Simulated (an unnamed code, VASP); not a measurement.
**As: VASP beside the unnamed code**

```
CELL_PARAMETERS angstrom
1.84927 -5.72532 0.00000
1.84927 5.72532 0.00000
0.00000 0.00000 4.69345
ATOMIC_POSITIONS crystal
As 0.10550 0.89450 0.93051
As 0.60550 0.39450 0.56949
As 0.89450 0.10550 0.06949
As 0.39450 0.60550 0.43051
```

Alike in both runs: functional PBE; k mesh 12 × 12 × 10; occupations gaussian, width 0.1 eV; no spin polarisation.

The unnamed code relaxed the structure, and its values are those at the end. VASP's run is a single point on that final structure, the one shown.

|  | VASP | unnamed code |
| --- | --- | --- |
| version | VASP 6.6.1 | unnamed code |
| potentials or method | VASP PAW PBE potentials, release 64 (As) | scalar-relativistic, plane waves, PAW |
| plane-wave cutoff (eV) | 520 | 420 |
| valence electrons in the cell | 20 | 60 |

VASP gave:

| Item | Value |
| --- | --- |
| gap on the k mesh at the Fermi level (eV) | none |
| pressure (GPa) | 0.3 |
| rms of the force components (eV/Å) | 0.031 |

What did the unnamed code give for the same quantities?

gap on the k mesh at the Fermi level (eV): none; pressure (GPa): 0.0; rms of the force components (eV/Å): 0.001.

A gap of «none» marks a metal or a gap that the smearing closes. VASP's potentials hold 20 valence electrons a cell and the unnamed code's 60, so a difference there can come from the potentials and not from the codes.

Time and hardware:

|  | VASP | unnamed code |
| --- | --- | --- |
| wall time | not given | 174 s |
| run on | 1 core | 1 thread |
| processor | virtual AMD Turin | Intel Xeon at 2.5 GHz (Skylake/Cascade Lake) |
| launch command | `mpirun -np 1 vasp_std > vasp.out` | `dft run input.yaml --threads 1 --pin off --max-ram 2560MiB --backend cpu --events-out ev --progress --plain --runs-dir out` |

Each time is that of a single run on a shared host, so it is rough. The unnamed code's time covers its whole relaxation, of 2 steps. The unnamed code was a development build.
